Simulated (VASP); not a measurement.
Runs of VASP 6.6.1 on Ni. The structure is that of space group Fm-3m (No. 225), or close to it. The cells are those of the table. 

| task | level | U | cell | k mesh | cutoff (eV) | gap on the mesh (eV) | pressure (GPa) | relaxed volume (Å³/atom) |
| --- | --- | --- | --- | --- | --- | --- | --- | --- |
| single point | PBEsol | - | a = 2.443 Å, angles 60.0°, 1 atom | 14 × 14 × 14 | 600 | none | -0.1 | - |
| single point | r2SCAN+U | Ni d U = 3.0 eV | a = 2.449 Å, angles 60.0°, 1 atom | 11 × 11 × 11 | 520 | none | -7.1 | - |
| single point | r2SCAN | - | a = 2.447 Å, angles 60.0°, 1 atom | 9 × 9 × 9 | 520 | none | 0.6 | - |
| single point | r2SCAN | - | a = 2.447 Å, angles 60.0°, 1 atom | 9 × 9 × 9 | 660 | none | 0.6 | - |
| relaxation of cell and atoms | PBEsol | - | relaxed from a = 2.411 Å, angles 60.0°, 1 atom | 14 × 14 × 14 | 600 | none | -0.1 | (a) |
| relaxation of cell and atoms | r2SCAN | - | relaxed from a = 2.411 Å, angles 60.0°, 1 atom | 9 × 9 × 9 | 600 | none | 0.0 | 10.39 |

Alike in all rows: potentials or basis VASP PAW PBE potentials, release 64 (Ni); no spin polarisation; smearing methfessel-paxton 0.0173 eV.

Task: Estimate the missing entries.

Result: (a) 10.31.

Caveats: the PAW data sets were made with another functional, which shifts forces and pressure a little; the run has no spin polarisation; U without spin polarisation on a metal has little footing (some runs); the U is typed as a test and isn't derived for this compound (some runs).

A gap of «none» marks levels without a gap at the run's occupations.

Wall time of the runs: PBEsol single point, 14 s; r2SCAN+U single point, 14 s; r2SCAN single point (2 runs), 10 to 24 s each; PBEsol cell relaxation, 22 s; r2SCAN cell relaxation, 2.6 min. They ran on one MPI rank of Intel Xeon 6975P-C (Granite Rapids) or Intel Xeon Platinum 8488C (Sapphire Rapids). Launch command: `mpirun -np 1 vasp_std > vasp.out`. This isn't a like-for-like benchmark. The hosts were shared with other jobs, which can slow a run.
